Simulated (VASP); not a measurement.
# BaGa2H2 (P-3m1) in VASP: a series of runs, part 3 of 3

VASP 6.6.1.

### 5 Relaxation of cell and atoms, LDA, target pressure 6 GPa, at which the enthalpy is minimised

This run uses another cell than the first one, of 17.40 Å³/atom.

Contents of INCAR:

```
PREC     = Accurate       # precision mode
ENCUT    = 600            # plane-wave cutoff, eV
EDIFF    = 1E-6           # SCF threshold, eV
ISMEAR   = -1             # smearing method
SIGMA    = 0.1            # smearing width, eV
LREAL    = False          # projectors in reciprocal space
LASPH    = True           # aspherical terms in the spheres
NELM     = 80             # most SCF steps
ALGO     = Normal         # electronic algorithm
ISIF     = 3              # what is computed and relaxed
LWAVE    = False          # write WAVECAR
LCHARG   = False          # write CHGCAR
GGA      = CA             # functional
IBRION   = 2              # ionic algorithm
NSW      = 80             # ionic steps
EDIFFG   = -0.005         # ionic threshold
PSTRESS  = 60.0
```

Contents of KPOINTS:

```
Automatic mesh
0
Gamma
  5 5 4
```

Contents of POSCAR:

```
BaGa2H2
1.0
    4.5286000000      0.0000000000      0.0000000000
   -2.2643000000      3.9218800000      0.0000000000
    0.0000000000      0.0000000000      4.8991000000
Ba Ga H
1 2 2
Direct
    0.0000000000      0.0000000000      0.0000000000
    0.3333333333      0.6666666667      0.4680000000
    0.6666666667      0.3333333333      0.5320000000
    0.3333333333      0.6666666667      0.1232000000
    0.6666666667      0.3333333333      0.8768000000
```

The run is started by

```bash
$ cat potpaw_LDA.64/Ba_sv/POTCAR potpaw_LDA.64/Ga_d/POTCAR potpaw_LDA.64/H/POTCAR > POTCAR
$ mpirun -np 1 vasp_std > vasp.out
```

It took 4 min on 1 thread of Intel Xeon 8481C, shared host; peak memory 0.22 GiB.

The run converged. Its results:

```yaml
Free_energy: -18.7997 eV
Relaxed_volume: 14.71 Å³/atom
Relaxed_cell: a = 4.359 Å, b = 4.359 Å, c = 4.470 Å, α = 90.00°, β = 90.00°, γ = 120.00°
Space_group_after_relaxing_to_0.1_Å: P-3m1 (No. 164)
Energy_change_on_relaxing_the_run_minimises_the_enthalpy: +14.9 meV/atom
Ionic_steps: 20
Pressure_after_relaxing: 6.0 GPa
Band_gap_on_the_k_mesh: zero (bands 19 and 20 overlap by 0.56 eV)
```

Forces on the atoms (eV/Å):
```
Ba   0.000  0.000  0.000
Ga   0.000  0.000  0.003
Ga   0.000  0.000 -0.003
H    0.000  0.000  0.002
H    0.000  0.000 -0.002
```

The path:
```tsv
step	energy change (eV)	largest force (eV/Å)	pressure (GPa)	volume (Å³)
1	0.0000	0.0395	-3.15	87.01
2	0.0706	0.4617	6.33	75.09
3	0.0594	0.4464	5.97	75.38
4	0.0602	0.1218	6.05	74.81
5	0.0638	0.0661	6.10	74.70
6	0.0566	0.0837	5.93	74.60
7	0.0605	0.1520	5.53	74.27
8	0.0558	0.1342	5.60	74.36
9	0.0752	0.1121	6.22	73.71
10	0.0986	0.0906	6.85	73.05
11	0.0883	0.0628	6.48	73.24
12	0.0780	0.0656	6.02	73.49
13	0.0793	0.0651	6.14	73.45
14	0.0743	0.0227	5.94	73.58
15	0.0738	0.0173	5.93	73.59
16	0.0756	0.0041	6.08	73.54
17	0.0757	0.0029	6.03	73.54
18	0.0759	0.0035	6.09	73.54
19	0.0751	0.0010	6.02	73.56
20	0.0747	0.0028	6.00	73.57
```

Final structure:
```
Ba Ga H
1.0
     4.35920    0.00000    0.00000
    -2.17960    3.77517    0.00000
     0.00000    0.00000    4.47037
Ba Ga H
1 2 2
Direct
  0.00000 0.00000 0.00000
  0.33333 0.66667 0.47049
  0.66667 0.33333 0.52951
  0.33333 0.66667 0.09765
  0.66667 0.33333 0.90235
```

Levels at points of the mesh, in eV from the Fermi level:
```tsv
k point	band 17	band 18	band 19	band 20	band 21	band 22
(0.00, 0.00, 0.00)	-3.12	-0.71	-0.71	0.77	4.38	4.40
(0.00, 0.00, 0.50)	-2.13	0.60	0.60	0.81	1.44	1.44
```

Caveat: the cell is relaxed towards a set pressure, so the run minimises the enthalpy, not the energy; the volume moved by over 15 % at a fixed basis, so the end points are rough; spin-orbit coupling is left out, which moves the levels of the heavy elements. LDA usually gives volumes a few per cent too small.

### 6 Single point, LDA

This run uses another cell than the first one, of 14.13 Å³/atom.

Contents of INCAR:

```
SYSTEM = BaGa2H2
  PREC = Accurate
  ENCUT = 520
  EDIFF = 1E-6
  ISMEAR = -1
  SIGMA = 0.1
  LREAL = .FALSE.
  LASPH = .TRUE.
  NELM = 100
  ALGO = Normal
  ISIF = 2
  LWAVE = .FALSE.
  LCHARG = .FALSE.
  GGA = CA
  NBANDS = 27
```

Contents of KPOINTS:

```
Automatic mesh
0
G
  5 5 4
  0 0 0
```

Contents of POSCAR:

```
BaGa2H2
1.0
    4.3263637415      0.0000000000      0.0000000000
   -2.1631818708      3.7467409062      0.0000000000
    0.0000000000      0.0000000000      4.3593062773
Ba Ga H
1 2 2
Direct
    0.0000000000      0.0000000000      0.0000000000
    0.3333333333      0.6666666667      0.4706473974
    0.6666666667      0.3333333333      0.5293526026
    0.3333333333      0.6666666667      0.0884531424
    0.6666666667      0.3333333333      0.9115468576
```

Potentials or basis: VASP PAW LDA potentials, release 64 (Ba_sv, Ga_d, H).

The run is started by

```bash
$ cat potpaw_LDA.64/Ba_sv/POTCAR potpaw_LDA.64/Ga_d/POTCAR potpaw_LDA.64/H/POTCAR > POTCAR
$ mpirun -np 1 vasp_std > vasp.out
```

Wall time 19 s (1 thread of Intel Xeon 8481C, shared host); peak memory 0.18 GiB.

It converged, with:

```
Free energy            : -18.6589 eV
Pressure               : 9.1 GPa
Largest force          : 0.016 eV/Å
Band gap on the k mesh : zero (bands 19 and 20 overlap by 0.56 eV)
```

Forces on the atoms (eV/Å):
```
Ba   0.000  0.000  0.000
Ga   0.000  0.000  0.016
Ga   0.000  0.000 -0.016
H    0.000  0.000  0.011
H    0.000  0.000 -0.011
```

Stress tensor (GPa, compression positive):
```
9.17 0.00 0.00
0.00 9.17 0.00
0.00 0.00 9.07
```

Levels at points of the mesh, in eV from the Fermi level:
```
           k point  band 15  band 16  band 17  band 18  band 19  band 20  band 21  band 22  band 23  band 24
(0.00, 0.00, 0.00)    -9.77    -3.96    -3.10    -0.81    -0.81     0.85     4.54     4.54     4.59     4.77
(0.00, 0.00, 0.50)    -7.52    -6.75    -2.19     0.61     0.61     0.98     1.41     1.41     2.14     2.14
```

Caveat: the k points lie up to 0.36 Å⁻¹ apart, too coarse for converged energies and pressures of a metal; spin-orbit coupling is left out, which moves the levels of the heavy elements.

### 7 Overview

| task | cell | cutoff (eV) | gap on the mesh (eV) | pressure (GPa) | largest force (eV/Å) |
| --- | --- | --- | --- | --- | --- |
| single point | a = 4.430, b = 4.430, c = 4.713 Å, angles 90.0, 90.0, 120.0°, 5 atoms, atomic positions A | 520 | none | 0.7 | 0.01 |
| single point | a = 4.397, b = 4.397, c = 4.608 Å, angles 90.0, 90.0, 120.0°, 5 atoms, atomic positions B | 520 | none | 2.8 | 0.01 |
| single point | a = 4.370, b = 4.370, c = 4.515 Å, angles 90.0, 90.0, 120.0°, 5 atoms, atomic positions C | 520 | none | 4.9 | 0.01 |
| relaxation of cell and atoms | relaxed to 6 GPa from a = 4.529, b = 4.529, c = 4.899 Å, angles 90.0, 90.0, 120.0°, 5 atoms, atomic positions D | 600 | none | 6.0 | - |
| single point | a = 4.326, b = 4.326, c = 4.359 Å, angles 90.0, 90.0, 120.0°, 5 atoms, atomic positions E | 520 | none | 9.1 | 0.02 |

Alike in all rows: level LDA; potentials or basis VASP PAW LDA potentials, release 64 (Ba_sv, Ga_d, H); no spin polarisation; k mesh 5 × 5 × 4; smearing fermi-dirac 0.1 eV.

Caveats: some runs use coarse meshes; spin-orbit coupling is left out, which moves the levels of the heavy elements; the cell stands under pressure (at least some runs); the cell is relaxed towards a set pressure, so the run minimises the enthalpy, not the energy (at least some runs); the volume moved by over 15 % at a fixed basis, so the end points are rough (at least some runs).

Absolute energies hang on the potentials; compare differences alone.
